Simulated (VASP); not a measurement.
Runs of VASP 6.6.1 on YN. The structure is that of space group Fm-3m (No. 225), or close to it. The cells are those of the table. 

```tsv
level	cell	k mesh	smearing	gap on the mesh (eV)	pressure (GPa)
PBE	a = 3.449 Å, angles 60.0°, 2 atoms	5 × 5 × 5	fermi-dirac 0.05 eV	0.34	(a)
PBEsol	a = 3.449 Å, angles 60.0°, 2 atoms	6 × 6 × 6	fermi-dirac 0.05 eV	0.09	-2.2
PBEsol+D3(BJ)	a = 3.409 Å, angles 60.0°, 2 atoms	9 × 9 × 9	fermi-dirac 0.05 eV	0.09	-0.2
PBE	a = 3.449 Å, angles 60.0°, 2 atoms	9 × 9 × 9	gaussian 0.018 eV	0.23	2.7
PBEsol	a = 3.285 Å, angles 60.0°, 2 atoms	9 × 9 × 9	fermi-dirac 0.05 eV	(b)	29.6
PBE	a = 3.449 Å, angles 60.0°, 2 atoms	9 × 9 × 9	gaussian 0.013 eV	0.23	2.7
PBE	a = 3.449 Å, angles 60.0°, 2 atoms	9 × 9 × 9	gaussian 0.016 eV	0.23	2.7
PBE	a = 3.449 Å, angles 60.0°, 2 atoms	9 × 9 × 9	gaussian 0.015 eV	0.23	2.7
```

Alike in all rows: task single point; potentials or basis VASP PAW PBE potentials, release 64 (Y_sv, N); no spin polarisation; cutoff (eV) 600.

Q: Estimate the missing entries.

A: (a) 3.0; (b) none.

Caveats: some runs use coarse meshes; the PAW data sets were made with another functional, which shifts forces and pressure a little (some runs).

A k mesh can miss the band edges, and the runs leave out spin-orbit coupling on Y.

Wall times with 2 atoms in the input: PBEsol+D3(BJ) single point, 11 s; PBE single point (5 runs), 11 to 27 s each; PBEsol single point (2 runs), 28 to 37 s each. They ran on one MPI rank of various Intel Xeon processors. Launch command: `mpirun -np 1 vasp_std > vasp.out`. The times give a sense of scale, and aren't a controlled comparison. The hosts were shared, so the times are rough.
